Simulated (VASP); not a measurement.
Set up this calculation in VASP 6.6.1, as the native input.

| Quantity | Value |
| --- | --- |
| Task | single point |
| Functional | PBE |
| Potentials or basis | VASP PAW PBE potentials, release 64 (Fe, Br, I) |
| Cutoff | 520 eV |
| k mesh | 12 × 12 × 1 |
| Occupations | fermi-dirac, width 0.02 eV |
| Spin | no spin polarisation |
| Dipole correction | yes |
| Further INCAR settings | ALGO = Normal; EDIFF = 1e-06; NBANDS = 18 |

The structure of FeIBr lies in POSCAR:

```
FeIBr
1.0
    3.6479053595      0.0000000000      0.0000000000
   -1.8239526797      3.1591787119      0.0000000000
    0.0000000000      0.0000000000     30.5051164816
Fe Br I
1 1 1
Direct
    0.3333333333      0.6666666667      0.2906692211
    0.6666666667      0.3333333333      0.3486891758
    0.6666666667      0.3333333333      0.2457390266
```

One way to write it, as run:

INCAR

```
PREC = Accurate ; ENCUT = 520
EDIFF = 1E-6 ; ISMEAR = -1
SIGMA = 0.02 ; LREAL = F
LASPH = T ; NELM = 80
ALGO = Normal ; ISIF = 2
LWAVE = F ; LCHARG = F
LDIPOL = T ; IDIPOL = 3
DIPOL = 0.5 0.5 0.295 ; GGA = PE
NBANDS = 18
```

KPOINTS

```
regular mesh
0
Gamma
  12 12 1
```

Potentials or basis: VASP PAW PBE potentials, release 64 (Fe, Br, I).

Command:

```bash
$ cat potpaw_PBE.64/Fe/POTCAR potpaw_PBE.64/Br/POTCAR potpaw_PBE.64/I/POTCAR > POTCAR
$ mpirun -np 1 vasp_std > vasp.out
```

It gave:

```yaml
Largest_force: 0.380 eV/Å
Band_gap_on_the_k_mesh: 0.19 eV, indirect (least direct gap 0.20 eV)
```

Caveat: spin-orbit coupling is left out, which moves the levels of the heavy elements.

Wall time 5.1 min on 1 thread of Intel(R) Xeon(R) Platinum 8488C (Sapphire Rapids), with other jobs on the host, peak memory 0.54 GiB.
